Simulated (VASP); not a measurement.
# Mg (P6_3/mmc) in VASP: a series of runs

The runs below take Mg through single point, with PBEsol.

All numbers are computed with VASP 6.6.1; they aren't measurements. Logs are shortened: lines on timing, memory, paths and dates and some standing lists are left out, and cuts for length are marked.

### 1 The cell of the first run

It takes space group P6_3/mmc (No. 194, hexagonal). The conventional cell has a = 3.189 Å, b = 3.189 Å, c = 5.120 Å, α = 90.00°, β = 90.00°, γ = 120.00°. Mg (site symmetry -6m2) has 12 Mg at 3.15 to 3.19 Å within 4.1 Å.

### 2 Single point, PBEsol

File INCAR:

```
SYSTEM = Mg
PREC = Accurate ; ENCUT = 600
EDIFF = 1E-6 ; ISMEAR = -1
SIGMA = 0.15 ; LREAL = .FALSE.
LASPH = .TRUE. ; NELM = 120
ALGO = Normal ; ISIF = 2
LWAVE = .FALSE. ; LCHARG = .TRUE.
GGA = PS ; LELF = .TRUE.
LVHAR = .TRUE. ; NBANDS = 9
GGA_COMPAT = .FALSE.
```

File KPOINTS:

```
Automatic mesh
0
G
  12 12 8
  0 0 0
```

File POSCAR:

```
Mg
1.0
    3.1886725663      0.0000000000      0.0000000000
   -1.5943362832      2.7614714468      0.0000000000
    0.0000000000      0.0000000000      5.1202546716
Mg
2
Direct
    0.3333333333      0.6666666667      0.2500000000
    0.6666666667      0.3333333333      0.7500000000
```

Potentials or basis: VASP PAW PBE potentials, release 64 (Mg).

Launch:

```bash
cat potpaw_PBE.64/Mg/POTCAR > POTCAR
mpirun -np 1 vasp_std > vasp.out
```

OUTCAR:

```text
SYSTEM = Mg
   PREC = Accurate
   ENCUT = 600
   EDIFF = 1E-6
   ISMEAR = -1
   LREAL = .FALSE.
   LASPH = .TRUE.
   NELM = 120
   ISIF = 2
   GGA = PS

 ion  position               nearest neighbor table
   1  0.333  0.667  0.250-   2 3.15   2 3.15   2 3.15   2 3.15   2 3.15   2 3.15
   2  0.667  0.333  0.750-   1 3.15   1 3.15   1 3.15   1 3.15   1 3.15   1 3.15

  LATTYP: Found a hexagonal cell.
 ALAT       =     3.1886725663
 C/A-ratio  =     1.6057637042

  Lattice vectors:

 A1 = (   3.1886725663,   0.0000000000,   0.0000000000)
 A2 = (  -1.5943362832,   2.7614714468,   0.0000000000)
 A3 = (   0.0000000000,   0.0000000000,   5.1202546716)

Analysis of symmetry for initial positions (statically):
=====================================================================
 Subroutine PRICEL returns:
 Original cell was already a primitive cell.

 Routine SETGRP: Setting up the symmetry group for a
 hexagonal supercell.

 Subroutine GETGRP returns: Found 24 space group operations
 (whereof 12 operations were pure point group operations)
 out of a pool of 24 trial point group operations.

The static configuration has the point symmetry D_3d.
 The point group associated with its full space group is D_6h.

Analysis of symmetry for dynamics (positions and initial velocities):
=====================================================================
 Subroutine PRICEL returns:
 Original cell was already a primitive cell.

 Routine SETGRP: Setting up the symmetry group for a
 hexagonal supercell.

 Subroutine GETGRP returns: Found 24 space group operations
 (whereof 12 operations were pure point group operations)
 out of a pool of 24 trial point group operations.

The dynamic configuration has the point symmetry D_3d.
 The point group associated with its full space group is D_6h.

 Subroutine INISYM returns: Found 24 space group operations
 (whereof 12 operations are pure point group operations),
 and found     1 'primitive' translations

----------------------------------------------------------------------------------------

                                     Primitive cell

  volume of cell :      45.0860

  direct lattice vectors                    reciprocal lattice vectors
     3.188672566  0.000000000  0.000000000     0.313610124  0.181062890  0.000000000
    -1.594336283  2.761471447  0.000000000     0.000000000  0.362125779  0.000000000
     0.000000000  0.000000000  5.120254672     0.000000000  0.000000000  0.195302786

  length of vectors
     3.188672566  3.188672566  5.120254672     0.362125779  0.362125779  0.195302786

  position of ions in fractional coordinates (direct lattice)
     0.333333333  0.666666667  0.250000000
     0.666666667  0.333333333  0.750000000

  ion indices of the primitive-cell ions
   primitive index   ion index
                 1           1
                 2           2

----------------------------------------------------------------------------------------

 KPOINTS: Automatic mesh

Automatic generation of k-mesh.
 Grid dimensions read from file:
 generate k-points for:   12   12    8

 Generating k-lattice:

  Cartesian coordinates                     Fractional coordinates (reciprocal lattice)
     0.026134177  0.015088574  0.000000000     0.083333333  0.000000000  0.000000000
     0.000000000  0.030177148  0.000000000     0.000000000  0.083333333  0.000000000
     0.000000000  0.000000000  0.024412848     0.000000000  0.000000000  0.125000000

  Length of vectors
     0.030177148  0.030177148  0.024412848

  Shift w.r.t. Gamma in fractional coordinates (k-lattice)
     0.000000000  0.000000000  0.000000000

 Subroutine IBZKPT returns following result:
 ===========================================

 Found     95 irreducible k-points:

 Following reciprocal coordinates:
            Coordinates               Weight
  0.000000  0.000000  0.000000      1.000000
  0.083333  0.000000  0.000000      6.000000
  0.166667 -0.000000  0.000000      6.000000
  0.250000  0.000000  0.000000      6.000000
  0.333333 -0.000000  0.000000      6.000000
  0.416667  0.000000  0.000000      6.000000
[... 16 lines left out ...]
  0.250000  0.000000  0.125000     12.000000
  0.333333 -0.000000  0.125000     12.000000
 [... further k-points ...]
   k-points           NKPTS =     95   k-points in BZ     NKDIM =     95   number of bands    NBANDS=      9
   number of dos      NEDOS =    301   number of ions     NIONS =      2
   total plane-waves  NPLWV =  32928
   dimension x,y,z NGX =    28 NGY =   28 NGZ =   42
   dimension x,y,z NGXF=    56 NGYF=   56 NGZF=   84
   ions per type =               2
   NGX,Y,Z   is equivalent  to a cutoff of  14.60, 14.60, 13.64 a.u.
   NGXF,Y,Z  is equivalent  to a cutoff of  29.20, 29.20, 27.27 a.u.
 SYSTEM =  Mg
   PREC   = accura    normal or accurate (medium, high low for compatibility)
   ISTART =      0    job   : 0-new  1-cont  2-samecut
   ICHARG =      2    charge: 1-file 2-atom 10-const
   ISPIN  =      1    spin polarized calculation?
   LNONCOLLINEAR =      F non collinear calculations
   LSORBIT =      F    spin-orbit coupling
   LASPH  =      T    aspherical Exc in radial PAW
   ENCUT  =  600.0 eV  44.10 Ry    6.64 a.u.   6.37  6.37 10.23*2*pi/ulx,y,z
   NELM   =    120;   NELMIN=  2; NELMDL= -5     # of ELM steps
   EDIFF  = 0.1E-05   stopping-criterion for ELM
   LREAL  =      F    real-space projection
   EDIFFG = 0.1E-04   stopping-criterion for IOM
   NSW    =      0    number of steps for IOM
   IBRION =     -1    ionic relax: 0-MD 1-quasi-New 2-CG
   NFREE  =      0    steps in history (QN), initial steepest desc. (CG)
   ISIF   =      2    stress and relaxation
   ISYM   =      2    0-nonsym 1-usesym 2-fastsym
   POTIM  = 0.5000    time-step for ionic-motion
   TEBEG  =    0.0;   TEEND  =   0.0 temperature during run
   PSTRESS=    0.0 pullay stress
   NELECT =       4.0000    total number of electrons
   NUPDOWN=      -1.0000    fix difference up-down
   EMIN   =  10.00;   EMAX   =-10.00  energy-range for DOS
   EFERMI =   0.00;   METHOD = LEGACY
   ISMEAR =    -1;   SIGMA  =   0.15  broadening in eV -4-tet -1-fermi 0-gaus
   EFERMI_NEDOS =   21; number of points for ismear=-14 and -15
   IALGO  =     38    algorithm
   IMIX   =      4    mixing-type and parameters
     AMIX     =   0.40;   BMIX     =  1.00
     AMIX_MAG =   1.60;   BMIX_MAG =  1.00
  volume/ion in A,a.u.               =      22.54       152.13
  Fermi-wavevector in a.u.,A,eV,Ry     =   0.730153  1.379790  7.253593  0.533124
  Thomas-Fermi vector in A             =   1.822053
   LORBIT       =      0    0 simple, 1 ext, 2 COOP (PROOUT), +10 PAW based schemes
   GGA     = PS    functional components
   LHFCALC =     F    Hartree Fock is set to
   AEXX    =    0.0000 exact exchange contribution
   IVDW    =     0    specifies the selected vdW correction
   LEPSILON=     F    determine dielectric tensor
   LRPA    =     F    only Hartree local field effects (RPA)
 non-spin polarized calculation
  energy-cutoff  :      600.00
  volume of cell :       45.09
 maximum number of plane-waves:      1526
 NGX is ok and might be reduce to    28

 number of electron       4.0000000 magnetization

 Free energy of the ion-electron system (eV)
  ---------------------------------------------------
  ext. energy  EPLUGINS =         0.00000000
  ---------------------------------------------------
  free energy    TOTEN  =        -3.47686150 eV

  energy without entropy =       -3.41577839  energy(sigma->0) =       -3.44631994

 E-fermi :   2.6661     XC(G=0):  -8.5908

 val. band max:        2.6580634660   @ k =   0.2500   0.0833   0.0000
 cond. band min:       2.7056991015   @ k =   0.2500   0.0000   0.0000
 fundamental gap:      0.0476356355
 Fermi energy:         2.6660528828

 k-point     1 :       0.0000    0.0000    0.0000
  band No.  band energies     occupation
      1      -4.3209      2.00000
      2       1.0297      1.99996
      3       1.5525      1.99881
      4      13.6009      0.00000
      5      13.6009      0.00000
      6      13.7287      0.00000
      7      13.7287      0.00000
      8      14.6609      0.00000
      9      16.1728      0.00000

 k-point     2 :       0.0833    0.0000    0.0000
  band No.  band energies     occupation
      1      -4.1836      2.00000
      2       1.1547      1.99992
      3       1.6855      1.99711
      4      11.3333      0.00000
      5      12.4041      0.00000
      6      13.2390      0.00000
      7      15.1139      0.00000
      8      15.6193      0.00000
      9      16.0776      0.00000

 k-point     3 :       0.1667   -0.0000    0.0000
  band No.  band energies     occupation
      1      -3.7728      2.00000
      2       1.5301      1.99897
      3       2.0788      1.96090
      4       8.8038      0.00000
      5      11.3717      0.00000
      6      12.0158      0.00000
      7      13.5982      0.00000
      8      14.6533      0.00000
      9      16.0086      0.00000

 k-point     4 :       0.2500    0.0000    0.0000
  band No.  band energies     occupation
      1      -3.0921      2.00000
      2       2.1565      1.93523
      3       2.7057      0.86861
      4       6.4684      0.00000
      5      10.5697      0.00000
      6      10.7232      0.00000
      7      11.2405      0.00000
      8      13.0435      0.00000
      9      15.1103      0.00000
[... 205 lines left out ...]
 k-point    22 :       0.1667   -0.0000    0.1250
  band No.  band energies     occupation
      1      -3.6834      2.00000
      2       0.4982      2.00000
      3       3.2620      0.03695
      4       8.8820      0.00000
      5      11.4463      0.00000
      6      11.8953      0.00000
      7      13.0506      0.00000
      8      14.9312      0.00000
      9      15.0172      0.00000

 k-point    23 :       0.2500    0.0000    0.1250
  band No.  band energies     occupation
      1      -3.0034      2.00000
      2       1.1419      1.99992
      3       3.8570      0.00071
      4       6.5626      0.00000
      5      10.0889      0.00000
      6      10.6446      0.00000
      7      11.5296      0.00000
      8      13.5261      0.00000
      9      14.2473      0.00000

 k-point    24 :       0.3333   -0.0000    0.1250
  band No.  band energies     occupation
      1      -2.0597      2.00000
      2       2.0173      1.97388
      3       4.0424      0.00021
      4       5.1254      0.00000
      5       8.1239      0.00000
      6      10.0730      0.00000
      7      10.2078      0.00000
      8      12.1445      0.00000
      9      13.6614      0.00000

 [... further k-points ...]

------------------------ aborting loop because EDIFF is reached ----------------------------------------

  FORCE on cell =-STRESS in cart. coord.  units (eV):
  Direction    XX          YY          ZZ          XY          YZ          ZX
  --------------------------------------------------------------------------------------
  -------------------------------------------------------------------------------------
  Total       -0.0082036     -0.0082036     -0.0083380      0.0000000      0.0000000      0.0000000
  in kB       -0.2915220     -0.2915220     -0.2962979      0.0000000      0.0000000      0.0000000
  external PRESSURE =      -0.2931140 kB  Pullay stress =       0.0000000 kB

 VOLUME and BASIS-vectors are now :
 -----------------------------------------------------------------------------
  energy-cutoff  :      600.00
  volume of cell :       45.09
      direct lattice vectors                 reciprocal lattice vectors
     3.188672566  0.000000000  0.000000000     0.313610124  0.181062890  0.000000000
    -1.594336283  2.761471447  0.000000000     0.000000000  0.362125779  0.000000000
     0.000000000  0.000000000  5.120254672     0.000000000  0.000000000  0.195302786

 POSITION                                       TOTAL-FORCE (eV/Angst)
 -----------------------------------------------------------------------------------
     -0.00000      1.84098      1.28006        -0.000000      0.000000      0.000000
      1.59434      0.92049      3.84019         0.000000     -0.000000      0.000000
 -----------------------------------------------------------------------------------
    total drift:                                0.000000     -0.000000      0.000000

  FREE ENERGIE OF THE ION-ELECTRON SYSTEM (eV)
  ---------------------------------------------------
  free  energy   TOTEN  =        -3.4768614996 eV

  energy  without entropy=       -3.4157783899  energy(sigma->0) =       -3.44631994
```

It took 22 s on 1 thread of Intel Xeon 8481C, shared host; peak memory 0.2 GiB.

Results:

```yaml
Free_energy: -3.4769 eV
Pressure: 0.0 GPa
Band_gap_on_the_k_mesh: zero (bands 2 and 3 overlap by 2.11 eV)
```

Caveat: the PAW data sets were made with another functional, which shifts forces and pressure a little.

(Part 1 of 2 ends here.)

The gap in the log of VASP goes by the Fermi energy; the results here count the filled bands.